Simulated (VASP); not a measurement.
Here is a VASP 6.6.1 calculation.

File INCAR:

```
PREC     = Accurate       # precision mode
ENCUT    = 600            # plane-wave cutoff, eV
EDIFF    = 1E-7           # SCF threshold, eV
ISMEAR   = -1             # smearing method
SIGMA    = 0.1            # smearing width, eV
LREAL    = False          # projectors in reciprocal space
LASPH    = True           # aspherical terms in the spheres
NELM     = 80             # most SCF steps
ALGO     = Normal         # electronic algorithm
ISIF     = 3              # what is computed and relaxed
LWAVE    = False          # write WAVECAR
LCHARG   = False          # write CHGCAR
GGA      = PS             # functional
IBRION   = 2              # ionic algorithm
NSW      = 80             # ionic steps
EDIFFG   = -0.01          # ionic threshold
```

File KPOINTS:

```
Automatic mesh
0
Gamma
  9 9 13
```

The input POSCAR:

```
Mn
1.0
    4.0493320461      0.0000000000      0.0000000000
   -2.0246660230      3.5068244202      0.0000000000
    0.0000000000      0.0000000000      2.4822405442
Mn
3
Direct
    0.0000000000      0.0000000000      0.0000000000
    0.3333333333      0.6666666667      0.5000000000
    0.6666666667      0.3333333333      0.5000000000
```

Potentials or basis: VASP PAW PBE potentials, release 64 (Mn_pv).

The run is started by

```sh
$ cat potpaw_PBE.64/Mn_pv/POTCAR > POTCAR
$ mpirun -np 1 vasp_std > vasp.out
```

(1) Estimate the space group after relaxing (to 0.1 Å).

(2) What does it give for the relaxed volume?

(3) Estimate the relaxed cell.

Answers

(1) P6/mmm (No. 191).

(2) 10.39 Å³/atom.

(3) a = 3.857 Å, b = 3.857 Å, c = 2.420 Å, α = 90.00°, β = 90.00°, γ = 120.00°.

Caveat: the highest band is partly filled, so the run has too few bands; the PAW data sets were made with another functional, which shifts forces and pressure a little; the run has no spin polarisation.

The PBEsol cell relaxation behind this (3 atoms in its input) took 4.1 min of wall time on one MPI rank of Intel Xeon Platinum 8488C (Sapphire Rapids). The host was shared with other jobs, which can slow a run.
